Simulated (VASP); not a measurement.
# Al2O3 (R-3c) in VASP: notebook

The runs below take Al2O3 through single point, relaxation of cell and atoms, with PBEsol.

Program: VASP 6.6.1. These are calculated values, not measurements. Logs are shortened: lines on timing, memory, paths and dates and some standing lists are left out, and cuts for length are marked.

## (1) The cell of the first run

Symmetry: R-3c, No. 167, trigonal system. Conventional cell: a = 4.774 Å, b = 4.774 Å, c = 13.015 Å, α = 90.00°, β = 90.00°, γ = 120.00°. Al (site symmetry 3) has 6 O at 1.86 to 1.97 Å within 2.5 Å. Within 2.5 Å of O (site symmetry 2) lie 4 Al at 1.86 to 1.97 Å.

## (2) Single point, PBEsol

Input file INCAR:

```
SYSTEM = Al2O3
PREC     = Accurate       ! precision mode
ENCUT    = 520            ! plane-wave cutoff, eV
EDIFF    = 1E-6           ! SCF threshold, eV
ISMEAR   = 0              ! smearing method
SIGMA    = 0.02           ! smearing width, eV
LREAL    = .False.        ! projectors in reciprocal space
LASPH    = .True.         ! aspherical terms in the spheres
NELM     = 100            ! most SCF steps
ALGO     = Normal         ! electronic algorithm
ISIF     = 2              ! what is computed and relaxed
LWAVE    = .False.        ! write WAVECAR
LCHARG   = .False.        ! write CHGCAR
GGA      = PS             ! functional
NBANDS   = 35             ! bands
```

Input file KPOINTS:

```
regular mesh
0
Gamma
  6 6 6
  0 0 0
```

Input file POSCAR:

```
Al2O3
1.0
    2.3868884056      1.3780706618      4.3381689988
   -2.3868884056      1.3780706618      4.3381689988
    0.0000000000     -2.7561413286      4.3381689972
Al O
4 6
Direct
    0.3520829983      0.3520829983      0.3520829983
    0.1479170017      0.1479170017      0.1479170017
    0.6479170017      0.6479170017      0.6479170017
    0.8520829983      0.8520829983      0.8520829983
    0.5558520583      0.9441479417      0.2500000000
    0.2500000000      0.5558520583      0.9441479417
    0.9441479417      0.2500000000      0.5558520583
    0.4441479417      0.0558520583      0.7500000000
    0.7500000000      0.4441479417      0.0558520583
    0.0558520583      0.7500000000      0.4441479417
```

Potentials or basis: VASP PAW PBE potentials, release 64 (Al, O).

Command:

```
cat potpaw_PBE.64/Al/POTCAR potpaw_PBE.64/O/POTCAR > POTCAR
mpirun -np 1 vasp_std > vasp.out
```

OUTCAR:

```text
SYSTEM = Al2O3
   PREC = Accurate
   ENCUT = 520
   EDIFF = 1E-6
   ISMEAR = 0
   LREAL = .False.
   LASPH = .True.
   NELM = 100
   ISIF = 2
   GGA = PS

 ion  position               nearest neighbor table
   1  0.352  0.352  0.352-   9 1.86   8 1.86  10 1.86   6 1.97   7 1.97   5 1.97   2 2.66   3 2.80
                             3 2.80   3 2.80   2 3.23   2 3.23   2 3.23
   2  0.148  0.148  0.148-  10 1.86   8 1.86   9 1.86   7 1.97   6 1.97   5 1.97   1 2.66   4 2.80
                             4 2.80   4 2.80   1 3.23   1 3.23   1 3.23
   3  0.648  0.648  0.648-   6 1.86   5 1.86   7 1.86   9 1.97  10 1.97   8 1.97   4 2.66   1 2.80
                             1 2.80   1 2.80   4 3.23   4 3.23   4 3.23
   4  0.852  0.852  0.852-   7 1.86   5 1.86   6 1.86  10 1.97   9 1.97   8 1.97   3 2.66   2 2.80
                             2 2.80   2 2.80   3 3.23   3 3.23   3 3.23
   5  0.556  0.944  0.250-   3 1.86   4 1.86   1 1.97   2 1.97
   6  0.250  0.556  0.944-   3 1.86   4 1.86   1 1.97   2 1.97
   7  0.944  0.250  0.556-   4 1.86   3 1.86   2 1.97   1 1.97
   8  0.444  0.056  0.750-   1 1.86   2 1.86   3 1.97   4 1.97
   9  0.750  0.444  0.056-   1 1.86   2 1.86   3 1.97   4 1.97
  10  0.056  0.750  0.444-   2 1.86   1 1.86   4 1.97   3 1.97

  LATTYP: Found a trigonal (rhomboedric) cell.
 ALAT       =     5.1396522520
 COS(alpha) =     0.5686530277

  Lattice vectors:

 A1 = (   2.3868884056,   1.3780706618,   4.3381689988)
 A2 = (  -2.3868884056,   1.3780706618,   4.3381689988)
 A3 = (   0.0000000000,  -2.7561413286,   4.3381689972)

Analysis of symmetry for initial positions (statically):
=====================================================================
 Subroutine PRICEL returns:
 Original cell was already a primitive cell.

 Routine SETGRP: Setting up the symmetry group for a
 trigonal (rhombohedral) supercell.

 Subroutine GETGRP returns: Found 12 space group operations
 (whereof  6 operations were pure point group operations)
 out of a pool of 12 trial point group operations.

The static configuration has the point symmetry S_6 .
 The point group associated with its full space group is D_3d.

Analysis of symmetry for dynamics (positions and initial velocities):
=====================================================================
 Subroutine PRICEL returns:
 Original cell was already a primitive cell.

 Routine SETGRP: Setting up the symmetry group for a
 trigonal (rhombohedral) supercell.

 Subroutine GETGRP returns: Found 12 space group operations
 (whereof  6 operations were pure point group operations)
 out of a pool of 12 trial point group operations.

The dynamic configuration has the point symmetry S_6 .
 The point group associated with its full space group is D_3d.

 Subroutine INISYM returns: Found 12 space group operations
 (whereof  6 operations are pure point group operations),
 and found     1 'primitive' translations

----------------------------------------------------------------------------------------

                                     Primitive cell

  volume of cell :      85.6173

  direct lattice vectors                    reciprocal lattice vectors
     2.386888406  1.378070662  4.338168999     0.209477745  0.120942032  0.076837332
    -2.386888406  1.378070662  4.338168999    -0.209477745  0.120942032  0.076837332
     0.000000000 -2.756141329  4.338168997     0.000000000 -0.241884065  0.076837332

  length of vectors
     5.139652252  5.139652252  5.139652252     0.253794949  0.253794949  0.253794949

  position of ions in fractional coordinates (direct lattice)
     0.352082998  0.352082998  0.352082998
     0.147917002  0.147917002  0.147917002
     0.647917002  0.647917002  0.647917002
     0.852082998  0.852082998  0.852082998
     0.555852058  0.944147942  0.250000000
     0.250000000  0.555852058  0.944147942
     0.944147942  0.250000000  0.555852058
     0.444147942  0.055852058  0.750000000
     0.750000000  0.444147942  0.055852058
     0.055852058  0.750000000  0.444147942

  ion indices of the primitive-cell ions
   primitive index   ion index
                 1           1
                 2           2
                 3           3
                 4           4
                 5           5
                 6           6
                 7           7
                 8           8
                 9           9
                10          10

----------------------------------------------------------------------------------------

 KPOINTS: regular mesh

Automatic generation of k-mesh.
 Grid dimensions read from file:
 generate k-points for:    6    6    6

 Generating k-lattice:

  Cartesian coordinates                     Fractional coordinates (reciprocal lattice)
     0.034912957  0.020157005  0.012806222     0.166666667 -0.000000000  0.000000000
    -0.034912957  0.020157005  0.012806222    -0.000000000  0.166666667  0.000000000
     0.000000000 -0.040314011  0.012806222     0.000000000  0.000000000  0.166666667

  Length of vectors
     0.042299158  0.042299158  0.042299158

  Shift w.r.t. Gamma in fractional coordinates (k-lattice)
     0.000000000  0.000000000  0.000000000

 Subroutine IBZKPT returns following result:
 ===========================================

 Found     32 irreducible k-points:

 Following reciprocal coordinates:
            Coordinates               Weight
  0.000000  0.000000  0.000000      1.000000
  0.166667  0.000000  0.000000      6.000000
  0.333333  0.000000 -0.000000      6.000000
  0.500000 -0.000000  0.000000      3.000000
  0.166667  0.166667  0.000000      6.000000
  0.333333  0.166667 -0.000000     12.000000
[... 16 lines left out ...]
  0.500000  0.500000  0.166667      6.000000
 -0.333333  0.500000  0.166667     12.000000
 [... further k-points ...]
   k-points           NKPTS =     32   k-points in BZ     NKDIM =     32   number of bands    NBANDS=     35
   number of dos      NEDOS =    301   number of ions     NIONS =     10
   total plane-waves  NPLWV =  64000
   dimension x,y,z NGX =    40 NGY =   40 NGZ =   40
   dimension x,y,z NGXF=    80 NGYF=   80 NGZF=   80
   ions per type =               4   6
   NGX,Y,Z   is equivalent  to a cutoff of  12.94, 12.94, 12.94 a.u.
   NGXF,Y,Z  is equivalent  to a cutoff of  25.88, 25.88, 25.88 a.u.
 SYSTEM =  Al2O3
   PREC   = accura    normal or accurate (medium, high low for compatibility)
   ISTART =      0    job   : 0-new  1-cont  2-samecut
   ICHARG =      2    charge: 1-file 2-atom 10-const
   ISPIN  =      1    spin polarized calculation?
   LNONCOLLINEAR =      F non collinear calculations
   LSORBIT =      F    spin-orbit coupling
   LASPH  =      T    aspherical Exc in radial PAW
   ENCUT  =  520.0 eV  38.22 Ry    6.18 a.u.   9.56  9.56  9.56*2*pi/ulx,y,z
   NELM   =    100;   NELMIN=  2; NELMDL= -5     # of ELM steps
   EDIFF  = 0.1E-05   stopping-criterion for ELM
   LREAL  =      F    real-space projection
   EDIFFG = 0.1E-04   stopping-criterion for IOM
   NSW    =      0    number of steps for IOM
   IBRION =     -1    ionic relax: 0-MD 1-quasi-New 2-CG
   NFREE  =      0    steps in history (QN), initial steepest desc. (CG)
   ISIF   =      2    stress and relaxation
   ISYM   =      2    0-nonsym 1-usesym 2-fastsym
   POTIM  = 0.5000    time-step for ionic-motion
   TEBEG  =    0.0;   TEEND  =   0.0 temperature during run
   PSTRESS=    0.0 pullay stress
   NELECT =      48.0000    total number of electrons
   NUPDOWN=      -1.0000    fix difference up-down
   EMIN   =  10.00;   EMAX   =-10.00  energy-range for DOS
   EFERMI =   0.00;   METHOD = LEGACY
   ISMEAR =     0;   SIGMA  =   0.02  broadening in eV -4-tet -1-fermi 0-gaus
   EFERMI_NEDOS =   21; number of points for ismear=-14 and -15
   IALGO  =     38    algorithm
   IMIX   =      4    mixing-type and parameters
     AMIX     =   0.40;   BMIX     =  1.00
     AMIX_MAG =   1.60;   BMIX_MAG =  1.00
  volume/ion in A,a.u.               =       8.56        57.78
  Fermi-wavevector in a.u.,A,eV,Ry     =   1.349900  2.550940 24.792930  1.822229
  Thomas-Fermi vector in A             =   2.477448
   LORBIT       =      0    0 simple, 1 ext, 2 COOP (PROOUT), +10 PAW based schemes
   GGA     = PS    functional components
   LHFCALC =     F    Hartree Fock is set to
   AEXX    =    0.0000 exact exchange contribution
   IVDW    =     0    specifies the selected vdW correction
   LEPSILON=     F    determine dielectric tensor
   LRPA    =     F    only Hartree local field effects (RPA)
 non-spin polarized calculation
 Gauss-broadening in eV      SIGMA  =   0.02
  energy-cutoff  :      520.00
  volume of cell :       85.62
 maximum number of plane-waves:      2328
 NGX is ok and might be reduce to    40
   NGX = 19   NGY = 19   NGZ = 19

 number of electron      48.0000012 magnetization

 Free energy of the ion-electron system (eV)
  ---------------------------------------------------
  ext. energy  EPLUGINS =         0.00000000
  ---------------------------------------------------
  free energy    TOTEN  =       -78.66432108 eV

  energy without entropy =      -78.66432108  energy(sigma->0) =      -78.66432108

 E-fermi :   6.0740     XC(G=0): -11.9063

 val. band max:        5.9511128444   @ k =   0.0000   0.0000   0.0000
 cond. band min:      11.9908749512   @ k =   0.0000   0.0000   0.0000
 fundamental gap:      6.0397621067
 Fermi energy:         6.0739676345

 k-point     1 :       0.0000    0.0000    0.0000
  band No.  band energies     occupation
      1     -13.2002      2.00000
      2     -10.8450      2.00000
      3     -10.5642      2.00000
      4     -10.5642      2.00000
      5     -10.2403      2.00000
      6     -10.2403      2.00000
[... 27 lines left out ...]
     34      19.4054      0.00000
     35      20.3639      0.00000

 k-point     2 :       0.1667    0.0000    0.0000
  band No.  band energies     occupation
      1     -13.0563      2.00000
      2     -10.9233      2.00000
      3     -10.6440      2.00000
      4     -10.5920      2.00000
      5     -10.3096      2.00000
      6     -10.2509      2.00000
[... 27 lines left out ...]
     34      18.7605      0.00000
     35      20.2517      0.00000
[... 796 lines left out ...]
     34      19.1301      0.00000
     35      19.4769      0.00000

 k-point    24 :      -0.3333    0.5000    0.1667
  band No.  band energies     occupation
      1     -11.8883      2.00000
      2     -11.5100      2.00000
      3     -11.2514      2.00000
      4     -11.0274      2.00000
      5     -10.4302      2.00000
      6     -10.2188      2.00000
[... 27 lines left out ...]
     34      19.1449      0.00000
     35      19.2910      0.00000

 [... further k-points ...]
[... 5 lines left out ...]
  --------------------------------------------------------------------------------------
  -------------------------------------------------------------------------------------
  Total        0.0589642      0.0589642      0.0074361      0.0000000      0.0000000      0.0000000
  in kB        1.1034114      1.1034114      0.1391543      0.0000000      0.0000000      0.0000000
  external PRESSURE =       0.7819924 kB  Pullay stress =       0.0000000 kB

 VOLUME and BASIS-vectors are now :
 -----------------------------------------------------------------------------
  energy-cutoff  :      520.00
  volume of cell :       85.62
      direct lattice vectors                 reciprocal lattice vectors
     2.386888406  1.378070662  4.338168999     0.209477745  0.120942032  0.076837332
    -2.386888406  1.378070662  4.338168999    -0.209477745  0.120942032  0.076837332
     0.000000000 -2.756141329  4.338168997     0.000000000 -0.241884065  0.076837332

 POSITION                                       TOTAL-FORCE (eV/Angst)
 -----------------------------------------------------------------------------------
      0.00000     -0.00000      4.58219        -0.000000      0.000000     -0.002811
      0.00000     -0.00000      1.92507        -0.000000     -0.000000      0.002811
      0.00000     -0.00000      8.43232        -0.000000     -0.000000      0.002811
      0.00000     -0.00000     11.08944        -0.000000      0.000000     -0.002811
     -0.92682      1.37807      7.59180        -0.003767     -0.000000      0.000000
     -0.73003     -1.49168      7.59180         0.001883     -0.003262     -0.000000
      1.65685      0.11361      7.59180         0.001883      0.003262      0.000000
      0.92682     -1.37807      5.42271         0.003767     -0.000000      0.000000
      0.73003      1.49168      5.42271        -0.001883      0.003262      0.000000
     -1.65685     -0.11361      5.42271        -0.001883     -0.003262     -0.000000
 -----------------------------------------------------------------------------------
    total drift:                               -0.000000     -0.000000      0.000000

  FREE ENERGIE OF THE ION-ELECTRON SYSTEM (eV)
  ---------------------------------------------------
  free  energy   TOTEN  =       -78.6643210809 eV

  energy  without entropy=      -78.6643210809  energy(sigma->0) =      -78.66432108
```

Wall time 2 min (1 thread of AMD EPYC 7R43 (Zen 3), shared host); peak memory 0.22 GiB.

What came out:

- Free energy: -78.6643 eV
- Pressure: 0.1 GPa
- Largest force: 0.004 eV/Å
- Band gap on the k mesh: 6.04 eV, direct

Forces in eV/Å, atoms in the order of the input:
```
Al   0.000  0.000 -0.003
Al   0.000  0.000  0.003
Al   0.000  0.000  0.003
Al   0.000  0.000 -0.003
O   -0.004  0.000  0.000
O    0.002 -0.003  0.000
O    0.002  0.003  0.000
O    0.004  0.000  0.000
O   -0.002  0.003  0.000
O   -0.002 -0.003  0.000
```

Stress tensor (GPa, compression positive):
```
0.11 0.00 0.00
0.00 0.11 0.00
0.00 0.00 0.01
```

Levels at points of the mesh, in eV from the valence-band top:
| k point | band 21 | band 22 | band 23 | band 24 | band 25 | band 26 | band 27 | band 28 |
| --- | --- | --- | --- | --- | --- | --- | --- | --- |
| (0.00, 0.00, 0.00) | -0.50 | -0.04 | -0.04 | 0.00 | 6.04 | 8.91 | 10.59 | 11.34 |
| (0.50, 0.00, 0.00) | -0.91 | -0.91 | -0.27 | -0.27 | 9.26 | 9.26 | 9.48 | 9.48 |
| (0.50, 0.50, 0.00) | -1.01 | -0.91 | -0.74 | -0.25 | 9.41 | 9.55 | 9.73 | 10.22 |
| (0.50, 0.50, 0.50) | -0.38 | -0.38 | -0.38 | -0.38 | 8.48 | 8.48 | 10.90 | 10.90 |

Caveat: the PAW data sets were made with another functional, which shifts forces and pressure a little. PBEsol gaps usually lie below the measured ones, often by a third to a half.

## (3) Relaxation of cell and atoms, PBEsol

Input file INCAR:

```
SYSTEM = Al2O3
PREC = Accurate ; ENCUT = 600
EDIFF = 1E-7 ; ISMEAR = 0
SIGMA = 0.02 ; LREAL = .False.
LASPH = .True. ; NELM = 60
ALGO = Normal ; ISIF = 3
LWAVE = .False. ; LCHARG = .False.
GGA = PS ; IBRION = 2
NSW = 100 ; EDIFFG = -0.005
```

KPOINTS is that of step 2.

Input file POSCAR:

```
Al2O3
1.0
    2.3850371736      1.3770018525      4.3407427514
   -2.3850371736      1.3770018525      4.3407427514
    0.0000000000     -2.7540037101      4.3407427498
Al O
4 6
Direct
    0.3519985357      0.3519985357      0.3519985357
    0.1480014643      0.1480014643      0.1480014643
    0.6480014643      0.6480014643      0.6480014643
    0.8519985357      0.8519985357      0.8519985357
    0.5555658452      0.9444341548      0.2500000000
    0.2500000000      0.5555658452      0.9444341548
    0.9444341548      0.2500000000      0.5555658452
    0.4444341548      0.0555658452      0.7500000000
    0.7500000000      0.4444341548      0.0555658452
    0.0555658452      0.7500000000      0.4444341548
```

Potentials or basis: VASP PAW PBE potentials, release 64 (Al, O).

Command:

```
cat potpaw_PBE.64/Al/POTCAR potpaw_PBE.64/O/POTCAR > POTCAR
mpirun -np 1 vasp_std > vasp.out
```

Wall time 6.3 min (1 thread of AMD EPYC 7R43 (Zen 3), shared host); peak memory 0.25 GiB.

It converged, with:

```
Free energy                            : -78.6821 eV
Relaxed volume                         : 8.55 Å³/atom
Relaxed cell                           : a = 5.137 Å, b = 5.137 Å, c = 5.137 Å, α = 55.35°, β = 55.35°, γ = 55.35°
Space group after relaxing (to 0.05 Å) : R-3c (No. 167)
Energy gained by relaxing              : 0.0 meV/atom
Ionic steps                            : 4
Pressure after relaxing                : 0.0 GPa
Band gap on the k mesh                 : 6.05 eV, direct
```

Forces on the atoms (eV/Å):
```
Al   0.000  0.000  0.002
Al   0.000  0.000 -0.002
Al   0.000  0.000 -0.002
Al   0.000  0.000  0.002
O   -0.002  0.000  0.000
O    0.001 -0.002  0.000
O    0.001  0.002  0.000
O    0.002  0.000  0.000
O   -0.001  0.002  0.000
O   -0.001 -0.002  0.000
```

Step by step:
```tsv
step	energy change (eV)	largest force (eV/Å)	pressure (GPa)	volume (Å³)
1	0.0000	0.0323	0.05	85.54
2	-0.0003	0.0082	-0.08	85.57
3	-0.0003	0.0075	-0.06	85.56
4	-0.0003	0.0024	0.05	85.52
```

Final structure:
```
Al O
1.0
     2.38617    1.37766    4.33596
    -2.38617    1.37766    4.33596
     0.00000   -2.75532    4.33596
Al O
4 6
Cartesian
  0.0000 0.0000 4.5796
  0.0000 0.0000 1.9243
  0.0000 0.0000 8.4283
  0.0000 0.0000 11.0835
  -0.9266 1.3777 7.5879
  -0.7298 -1.4913 7.5879
  1.6564 0.1136 7.5879
  0.9266 -1.3777 5.4199
  0.7298 1.4913 5.4199
  -1.6564 -0.1136 5.4199
```

Levels at points of the mesh, in eV from the valence-band top:
```csv
k point,band 20,band 21,band 22,band 23,band 24,band 25,band 26,band 27,band 28,band 29
"(0.00, 0.00, 0.00)",-0.50,-0.50,-0.04,-0.04,0.00,6.05,8.92,10.61,11.35,11.35
"(0.50, 0.00, 0.00)",-1.32,-0.91,-0.91,-0.27,-0.27,9.27,9.27,9.49,9.49,11.55
"(0.50, 0.50, 0.00)",-1.30,-1.02,-0.91,-0.74,-0.25,9.41,9.56,9.74,10.24,10.97
"(0.50, 0.50, 0.50)",-2.01,-0.38,-0.38,-0.38,-0.38,8.49,8.49,10.91,10.91,12.32
```

Caveat: the PAW data sets were made with another functional, which shifts forces and pressure a little. PBEsol gaps usually lie below the measured ones, often by a third to a half.
